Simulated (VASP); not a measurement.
# BeH2O2 (Behoite) (P2_12_12_1) in VASP: single point with r2SCAN

Aim: the single point of BeH2O2 (Behoite) with r2SCAN.

Program: VASP 6.6.1. These are calculated values, not measurements. Logs are shortened: lines on timing, memory, paths and dates and some standing lists are left out, and cuts for length are marked.

### 1 The cell of the first run

The structure is orthorhombic, space group P2_12_12_1 (No. 19). The conventional cell has a = 4.534 Å, b = 4.625 Å, c = 7.038 Å, α = 90.00°, β = 90.00°, γ = 90.00°. Be (site symmetry 1) has 4 O at 1.62 to 1.65 Å and 2 H at 2.15 Å within 2.2 Å. Within 1.3 Å of H (site symmetry 1) lie 1 O at 0.97 Å. Within 1.3 Å of H (site symmetry 1) lie 1 O at 0.97 Å. O (site symmetry 1) has 1 H at 0.97 Å within 1.3 Å. Within 1.3 Å of O (site symmetry 1) lie 1 H at 0.97 Å.

### 2 Single point, r2SCAN

Input file POSCAR:

```
BeH2O2
1.0
    4.5336000000      0.0000000000      0.0000000000
    0.0000000000      4.6255000000      0.0000000000
    0.0000000000      0.0000000000      7.0384000000
Be H O
4 8 8
Direct
    0.0364798067      0.7002019792      0.6260597783
    0.4635201933      0.2997980208      0.1260597783
    0.5364798067      0.7997980208      0.3739402217
    0.9635201933      0.2002019792      0.8739402217
    0.2726927173      0.0931750884      0.5686851651
    0.2273072827      0.9068249116      0.0686851651
    0.7726927173      0.4068249116      0.4313148349
    0.7273072827      0.5931750884      0.9313148349
    0.3531494969      0.4245371716      0.7819456212
    0.1468505031      0.5754628284      0.2819456212
    0.8531494969      0.0754628284      0.2180543788
    0.6468505031      0.9245371716      0.7180543788
    0.1824436033      0.1102862825      0.0495002097
    0.3175563967      0.8897137175      0.5495002097
    0.6824436033      0.3897137175      0.9504997903
    0.8175563967      0.6102862825      0.4504997903
    0.1557047981      0.4080398226      0.7286911842
    0.3442952019      0.5919601774      0.2286911842
    0.6557047981      0.0919601774      0.2713088158
    0.8442952019      0.9080398226      0.7713088158
```

Input file INCAR.step1:

```
SYSTEM = BeH2O2
PREC = Accurate
ENCUT = 520
ISMEAR = -1
SIGMA = 0.02
LREAL = Auto
LASPH = .TRUE.
NELM = 100
NBANDS = 48
GGA = PE
ALGO = Normal
EDIFF = 1E-4
LWAVE = .TRUE.
LCHARG = .FALSE.
```

Input file INCAR.step2:

```
SYSTEM = BeH2O2
PREC = Accurate
ENCUT = 520
EDIFF = 1E-6
ISMEAR = -1
SIGMA = 0.02
LREAL = Auto
LASPH = .TRUE.
NELM = 100
ALGO = Normal
ISIF = 2
LWAVE = .FALSE.
LCHARG = .FALSE.
METAGGA = R2SCAN
LMIXTAU = .TRUE.
NBANDS = 48
ISTART = 1
```

Input file KPOINTS:

```
regular mesh
0
G
  5 5 3
  0 0 0
```

Potentials or basis: VASP PAW PBE potentials, release 64 (Be, H, O).

Launch:

```sh
cat potpaw_PBE.64/Be/POTCAR potpaw_PBE.64/H/POTCAR potpaw_PBE.64/O/POTCAR > POTCAR
cp INCAR.step1 INCAR
mpirun -np 1 vasp_std > vasp.out
cp INCAR.step2 INCAR
mpirun -np 1 vasp_std > vasp.out
```

OUTCAR:

```text
SYSTEM = BeH2O2
   PREC = Accurate
   ENCUT = 520
   EDIFF = 1E-6
   ISMEAR = -1
   LREAL = Auto
   LASPH = .TRUE.
   NELM = 100
   ISIF = 2
   METAGGA = R2SCAN
   ISTART = 1

 ion  position               nearest neighbor table
   1  0.036  0.700  0.626-  17 1.62  14 1.64  16 1.64  20 1.65
   2  0.464  0.300  0.126-  18 1.62  13 1.64  15 1.64  19 1.65
   3  0.536  0.800  0.374-  19 1.62  16 1.64  14 1.64  18 1.65
   4  0.964  0.200  0.874-  20 1.62  15 1.64  13 1.64  17 1.65
   5  0.273  0.093  0.569-  14 0.97
   6  0.227  0.907  0.069-  13 0.97
   7  0.773  0.407  0.431-  16 0.97
   8  0.727  0.593  0.931-  15 0.97
   9  0.353  0.425  0.782-  17 0.97
  10  0.147  0.575  0.282-  18 0.97
  11  0.853  0.075  0.218-  19 0.97
  12  0.647  0.925  0.718-  20 0.97
  13  0.182  0.110  0.050-   6 0.97   2 1.64   4 1.64
  14  0.318  0.890  0.550-   5 0.97   1 1.64   3 1.64
  15  0.682  0.390  0.950-   8 0.97   4 1.64   2 1.64
  16  0.818  0.610  0.450-   7 0.97   3 1.64   1 1.64
  17  0.156  0.408  0.729-   9 0.97   1 1.62   4 1.65
  18  0.344  0.592  0.229-  10 0.97   2 1.62   3 1.65
  19  0.656  0.092  0.271-  11 0.97   3 1.62   2 1.65
  20  0.844  0.908  0.771-  12 0.97   4 1.62   1 1.65

  LATTYP: Found a simple orthorhombic cell.
 ALAT       =     4.5336000000
 B/A-ratio  =     1.0202708664
 C/A-ratio  =     1.5524969119

  Lattice vectors:

 A1 = (   4.5336000000,   0.0000000000,   0.0000000000)
 A2 = (   0.0000000000,   4.6255000000,   0.0000000000)
 A3 = (   0.0000000000,   0.0000000000,   7.0384000000)

Analysis of symmetry for initial positions (statically):
=====================================================================
 Subroutine PRICEL returns:
 Original cell was already a primitive cell.

 Routine SETGRP: Setting up the symmetry group for a
 simple orthorhombic supercell.

 Subroutine GETGRP returns: Found  4 space group operations
 (whereof  1 operations were pure point group operations)
 out of a pool of  8 trial point group operations.

The static configuration has the point symmetry C_1 .
 The point group associated with its full space group is D_2 .

Analysis of symmetry for dynamics (positions and initial velocities):
=====================================================================
 Subroutine PRICEL returns:
 Original cell was already a primitive cell.

 Routine SETGRP: Setting up the symmetry group for a
 simple orthorhombic supercell.

 Subroutine GETGRP returns: Found  4 space group operations
 (whereof  1 operations were pure point group operations)
 out of a pool of  8 trial point group operations.

The dynamic configuration has the point symmetry C_1 .
 The point group associated with its full space group is D_2 .

 Subroutine INISYM returns: Found  4 space group operations
 (whereof  1 operations are pure point group operations),
 and found     1 'primitive' translations

----------------------------------------------------------------------------------------

                                     Primitive cell

  volume of cell :     147.5964

  direct lattice vectors                    reciprocal lattice vectors
     4.533600000  0.000000000  0.000000000     0.220575260  0.000000000  0.000000000
     0.000000000  4.625500000  0.000000000     0.000000000  0.216192844  0.000000000
     0.000000000  0.000000000  7.038400000     0.000000000  0.000000000  0.142077745

  length of vectors
     4.533600000  4.625500000  7.038400000     0.220575260  0.216192844  0.142077745

  position of ions in fractional coordinates (direct lattice)
     0.036479807  0.700201979  0.626059778
     0.463520193  0.299798021  0.126059778
     0.536479807  0.799798021  0.373940222
     0.963520193  0.200201979  0.873940222
     0.272692717  0.093175088  0.568685165
     0.227307283  0.906824912  0.068685165
[... 12 lines left out ...]
     0.655704798  0.091960177  0.271308816
     0.844295202  0.908039823  0.771308816

  ion indices of the primitive-cell ions
   primitive index   ion index
                 1           1
                 2           2
                 3           3
                 4           4
                 5           5
                 6           6
[... 12 lines left out ...]
                19          19
                20          20

----------------------------------------------------------------------------------------

 KPOINTS: regular mesh

Automatic generation of k-mesh.
 Grid dimensions read from file:
 generate k-points for:    5    5    3

 Generating k-lattice:

  Cartesian coordinates                     Fractional coordinates (reciprocal lattice)
     0.044115052  0.000000000  0.000000000     0.200000000  0.000000000  0.000000000
     0.000000000  0.043238569  0.000000000     0.000000000  0.200000000  0.000000000
     0.000000000  0.000000000  0.047359248     0.000000000  0.000000000  0.333333333

  Length of vectors
     0.044115052  0.043238569  0.047359248

  Shift w.r.t. Gamma in fractional coordinates (k-lattice)
     0.000000000  0.000000000  0.000000000

 Subroutine IBZKPT returns following result:
 ===========================================

 Found     18 irreducible k-points:

 Following reciprocal coordinates:
            Coordinates               Weight
  0.000000  0.000000  0.000000      1.000000
  0.200000  0.000000  0.000000      2.000000
  0.400000  0.000000  0.000000      2.000000
  0.000000  0.200000  0.000000      2.000000
  0.200000  0.200000  0.000000      4.000000
  0.400000  0.200000  0.000000      4.000000
[... 10 lines left out ...]
  0.200000  0.400000  0.333333      8.000000
  0.400000  0.400000  0.333333      8.000000
   k-points           NKPTS =     18   k-points in BZ     NKDIM =     18   number of bands    NBANDS=     48
   number of dos      NEDOS =    301   number of ions     NIONS =     20
   total plane-waves  NPLWV =  69984
   dimension x,y,z NGX =    36 NGY =   36 NGZ =   54
   dimension x,y,z NGXF=    72 NGYF=   72 NGZF=  108
   ions per type =               4   8   8
   NGX,Y,Z   is equivalent  to a cutoff of  13.20, 12.94, 12.75 a.u.
   NGXF,Y,Z  is equivalent  to a cutoff of  26.40, 25.88, 25.51 a.u.
 SYSTEM =  BeH2O2
   PREC   = accura    normal or accurate (medium, high low for compatibility)
   ISTART =      1    job   : 0-new  1-cont  2-samecut
   ICHARG =      0    charge: 1-file 2-atom 10-const
   ISPIN  =      1    spin polarized calculation?
   LNONCOLLINEAR =      F non collinear calculations
   LSORBIT =      F    spin-orbit coupling
   LASPH  =      T    aspherical Exc in radial PAW
   ENCUT  =  520.0 eV  38.22 Ry    6.18 a.u.   8.43  8.60 13.09*2*pi/ulx,y,z
   NELM   =    100;   NELMIN=  2; NELMDL=  0     # of ELM steps
   EDIFF  = 0.1E-05   stopping-criterion for ELM
   LREAL  =      T    real-space projection
   EDIFFG = 0.1E-04   stopping-criterion for IOM
   NSW    =      0    number of steps for IOM
   IBRION =     -1    ionic relax: 0-MD 1-quasi-New 2-CG
   NFREE  =      0    steps in history (QN), initial steepest desc. (CG)
   ISIF   =      2    stress and relaxation
   ISYM   =      2    0-nonsym 1-usesym 2-fastsym
   POTIM  = 0.5000    time-step for ionic-motion
   TEBEG  =    0.0;   TEEND  =   0.0 temperature during run
   PSTRESS=    0.0 pullay stress
   NELECT =      64.0000    total number of electrons
   NUPDOWN=      -1.0000    fix difference up-down
   EMIN   =  10.00;   EMAX   =-10.00  energy-range for DOS
   EFERMI =   0.00;   METHOD = LEGACY
   ISMEAR =    -1;   SIGMA  =   0.02  broadening in eV -4-tet -1-fermi 0-gaus
   EFERMI_NEDOS =   21; number of points for ismear=-14 and -15
   IALGO  =     38    algorithm
   IMIX   =      4    mixing-type and parameters
     AMIX     =   0.40;   BMIX     =  1.00
     AMIX_MAG =   1.60;   BMIX_MAG =  1.00
  volume/ion in A,a.u.               =       7.38        49.80
  Fermi-wavevector in a.u.,A,eV,Ry     =   1.239109  2.341577 20.890268  1.535391
  Thomas-Fermi vector in A             =   2.373606
   LORBIT       =      0    0 simple, 1 ext, 2 COOP (PROOUT), +10 PAW based schemes
   METAGGA = R2SCAN    functional components
   LHFCALC =     F    Hartree Fock is set to
   AEXX    =    0.0000 exact exchange contribution
   IVDW    =     0    specifies the selected vdW correction
   LEPSILON=     F    determine dielectric tensor
   LRPA    =     F    only Hartree local field effects (RPA)
 non-spin polarized calculation
  energy-cutoff  :      520.00
  volume of cell :      147.60
 maximum number of plane-waves:      3991
 NGX is ok and might be reduce to    36
   NGX = 17   NGY = 17   NGZ = 27

 number of electron      63.9999997 magnetization

 Free energy of the ion-electron system (eV)
  ---------------------------------------------------
  ext. energy  EPLUGINS =         0.00000000
  ---------------------------------------------------
  free energy    TOTEN  =      -129.39520131 eV

  energy without entropy =     -129.39520131  energy(sigma->0) =     -129.39520131

 E-fermi :  -0.2963     XC(G=0):  -9.7625

 val. band max:       -0.8181261097   @ k =   0.0000   0.0000   0.0000
 cond. band min:       5.2855172283   @ k =   0.0000   0.0000   0.0000
 fundamental gap:      6.1036433379
 Fermi energy:        -0.2963483082

 k-point     1 :       0.0000    0.0000    0.0000
  band No.  band energies     occupation
      1     -20.5036      2.00000
      2     -19.7959      2.00000
      3     -19.6208      2.00000
      4     -19.2312      2.00000
      5     -19.2086      2.00000
      6     -19.1761      2.00000
[... 36 lines left out ...]
     43      13.2014      0.00000
     44      13.6002      0.00000

 k-point     2 :       0.2000    0.0000    0.0000
  band No.  band energies     occupation
      1     -20.4065      2.00000
      2     -19.7514      2.00000
      3     -19.5741      2.00000
      4     -19.3943      2.00000
      5     -19.2156      2.00000
      6     -19.1800      2.00000
[... 744 lines left out ...]
 k-point    18 :       0.4000    0.4000    0.3333
  band No.  band energies     occupation
      1     -19.8167      2.00000
      2     -19.6996      2.00000
      3     -19.5581      2.00000
      4     -19.5203      2.00000
      5     -19.2770      2.00000
      6     -19.2134      2.00000
[... 36 lines left out ...]
     43      12.4908      0.00000
     44      12.7087      0.00000
 [bands above 44 left out]

------------------------ aborting loop because EDIFF is reached ----------------------------------------

  FORCE on cell =-STRESS in cart. coord.  units (eV):
  Direction    XX          YY          ZZ          XY          YZ          ZX
  --------------------------------------------------------------------------------------
  -------------------------------------------------------------------------------------
  Total       -0.5123618      0.1124346     -1.2081970      0.0000000      0.0000000      0.0000000
  in kB       -5.5617500      1.2204915    -13.1151273      0.0000000      0.0000000      0.0000000
  external PRESSURE =      -5.8187953 kB  Pullay stress =       0.0000000 kB

 VOLUME and BASIS-vectors are now :
 -----------------------------------------------------------------------------
  energy-cutoff  :      520.00
  volume of cell :      147.60
      direct lattice vectors                 reciprocal lattice vectors
     4.533600000  0.000000000  0.000000000     0.220575260  0.000000000  0.000000000
     0.000000000  4.625500000  0.000000000     0.000000000  0.216192844  0.000000000
     0.000000000  0.000000000  7.038400000     0.000000000  0.000000000  0.142077745

 POSITION                                       TOTAL-FORCE (eV/Angst)
 -----------------------------------------------------------------------------------
      0.16538      3.23878      4.40646         0.014658     -0.020696      0.000363
      2.10142      1.38672      0.88726        -0.014658      0.020696      0.000363
      2.43218      3.69947      2.63194         0.014658      0.020696     -0.000363
      4.36822      0.92603      6.15114        -0.014658     -0.020696     -0.000363
      1.23628      0.43098      4.00263        -0.033217      0.153085      0.040055
      1.03052      4.19452      0.48343         0.033217     -0.153085      0.040055
[... 12 lines left out ...]
      2.97270      0.42536      1.90958        -0.081353      0.013505      0.061378
      3.82770      4.20014      5.42878         0.081353     -0.013505      0.061378
 -----------------------------------------------------------------------------------
    total drift:                               -0.000000      0.000000      0.000000

  FREE ENERGIE OF THE ION-ELECTRON SYSTEM (eV)
  ---------------------------------------------------
  free  energy   TOTEN  =      -129.3952013064 eV

  energy  without entropy=     -129.3952013064  energy(sigma->0) =     -129.39520131
```

Run time: 6.2 min. Hardware: 1 thread of Intel Xeon Platinum 8488C (Sapphire Rapids), shared host; peak memory 0.31 GiB.

Results:

| Property | Result |
| --- | --- |
| Free energy | -129.3952 eV |
| Pressure | -0.6 GPa |
| Largest force | 0.163 eV/Å |
| Band gap on the k mesh | 6.10 eV, direct |

Forces in eV/Å, atoms in the order of the input:
```
Be   0.015 -0.021  0.000
Be  -0.015  0.021  0.000
Be   0.015  0.021  0.000
Be  -0.015 -0.021  0.000
H   -0.033  0.153  0.040
H    0.033 -0.153  0.040
H   -0.033 -0.153 -0.040
H    0.033  0.153 -0.040
H    0.151  0.003  0.062
H   -0.151 -0.003  0.062
H    0.151 -0.003 -0.062
H   -0.151  0.003 -0.062
O   -0.040  0.085  0.004
O    0.040 -0.085  0.004
O   -0.040 -0.085 -0.004
O    0.040  0.085 -0.004
O   -0.081 -0.014 -0.061
O    0.081  0.014 -0.061
O   -0.081  0.014  0.061
O    0.081 -0.014  0.061
```

Stress tensor (GPa, compression positive):
```
-0.56  0.00  0.00
 0.00  0.12  0.00
 0.00  0.00 -1.31
```

Caveat: the PAW data sets were made with another functional, which shifts forces and pressure a little.
